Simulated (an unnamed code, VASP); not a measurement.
Two plane-wave programs on CaSe

INCAR

```
ALGO = Normal
EDIFF = 1E-6
ENCUT = 520
ISIF = 2
ISMEAR = 0
LASPH = T
LCHARG = F
LREAL = F
LWAVE = F
NBANDS = 15
NELM = 80
PREC = Accurate
SIGMA = 0.05
```

File KPOINTS:

```
k-points
0
Gamma
  10 10 10
```

Contents of POSCAR:

```
CaSe
1.0
    0.0000000000      3.2112409659      2.5047679534
    3.2112409659      0.0000000000      2.5047679534
    3.2112409659      3.2112409659      0.0000000000
Ca Se
1 1
Direct
    0.0000000000      0.0000000000      0.0000000000
    0.5000000000      0.5000000000      0.5000000000
```

Input for the unnamed code:

```yaml
crystal:
  lattice:
    - [0.0, 3.2112409659, 2.5047679534]
    - [3.2112409659, 0.0, 2.5047679534]
    - [3.2112409659, 3.2112409659, 0.0]
  atoms:
    - { symbol: Ca, position: [0.0, 0.0, 0.0] }
    - { symbol: Se, position: [0.5, 0.5, 0.5] }
basis:
  ecutwfc: 420
kpoints:
  mp_grid: { grid: [10, 10, 10] }
hamiltonian:
  xc: lda
scf:
  occupations: { method: gaussian, width: 0.05 }
output:
  forces: true
  stress: true
  eigenvalues: true
```

Alike in both runs: task single point; functional LDA; k mesh 10 × 10 × 10; occupations gaussian, width 0.05 eV; no spin polarisation.

```csv
,VASP,unnamed code
version,VASP 6.6.1,unnamed code
potentials or method,"VASP PAW LDA potentials, release 64 (Ca_sv, Se)","scalar-relativistic, plane waves, PAW"
plane-wave cutoff (eV),520,420
valence electrons in the cell,16,26
```

|  | VASP | unnamed code | unnamed code less VASP |
| --- | --- | --- | --- |
| gap on the k mesh at the Fermi level (eV) | 1.38 | 1.42 | +0.035 |
| least direct gap on the mesh (eV) | 1.63 | 1.64 | +0.014 |
| pressure (GPa) | 6.5 | 6.2 | -0.34 |
| traceless stress, the component that is largest in VASP (GPa) | 26.67 | 26.17 | -0.501 |

LDA's correlation is that of Perdew and Zunger in VASP and of Perdew and Wang (1992) in the unnamed code. VASP's potentials hold 16 valence electrons a cell and the unnamed code's 26, so a difference there can come from the potentials and not from the codes.

How long it took:

- unnamed code: 2.6 s of wall time on 1 thread (processor not recorded), started by `dft run input.yaml --threads 1 --pin off --max-ram 1228MiB --backend cpu --events-out ev --progress --plain --runs-dir out`.

Each time is that of a single run on a host shared with other jobs, which can slow it. A run may also have computed things that aren't shown. The unnamed code was a development build. These times show the scale of the cost.
